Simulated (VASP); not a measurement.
Write the native input for VASP 6.6.1 that does the following.

* Task: single point
* Functional: PBE
* Potentials or basis: VASP PAW PBE potentials, release 64 (Y_sv)
* Cutoff: 520 eV
* k mesh: 11 × 11 × 3
* Occupations: fermi-dirac, width 0.05 eV
* Spin: collinear spin
* Starting moments: [1.0, 1.0, 1.0, 1.0] μB
* Dipole correction: no
* Further INCAR settings: ALGO = Normal; EDIFF = 1e-06; NBANDS = 34

The structure of Y lies in POSCAR:

```
Y
1.0
    3.6954797591      0.0000000000      0.0000000000
   -1.8477398796      3.2003793506      0.0000000000
    0.0000000000      0.0000000000     11.8533486088
Y
4
Direct
    0.0000000000      0.0000000000      0.0000000000
    0.0000000000      0.0000000000      0.5000000000
    0.3333333333      0.6666666667      0.2500000000
    0.6666666667      0.3333333333      0.7500000000
```

These files were run (other wordings do the same):

INCAR

```
SYSTEM = Y
ALGO = Normal ; EDIFF = 1E-6
ENCUT = 520 ; GGA = PE
ISIF = 2 ; ISMEAR = -1
ISPIN = 2 ; LASPH = .TRUE.
LCHARG = .FALSE. ; LMAXMIX = 4
LORBIT = 11 ; LREAL = .FALSE.
LWAVE = .FALSE. ; MAGMOM = 1 1 1 1
NBANDS = 34 ; NELM = 150
PREC = Accurate ; SIGMA = 0.05
```

KPOINTS

```
k-points
0
G
  11 11 3
  0 0 0
```

Potentials or basis: VASP PAW PBE potentials, release 64 (Y_sv).

Run with:

```sh
$ cat potpaw_PBE.64/Y_sv/POTCAR > POTCAR
$ mpirun -np 1 vasp_std > vasp.out
```

It gave:

```json
{
 "Pressure": "-2.7 GPa",
 "Band gap on the k mesh": "zero (filled and empty bands overlap)",
 "Net moment": "0.00 μB per cell",
 "Valence electrons inside the program's atomic spheres": "Y 9.35"
}
```

Wall time 4.8 min on 1 thread of AMD EPYC 9R45 96-Core Processor (Zen 5) (shared host), peak memory 0.41 GiB.
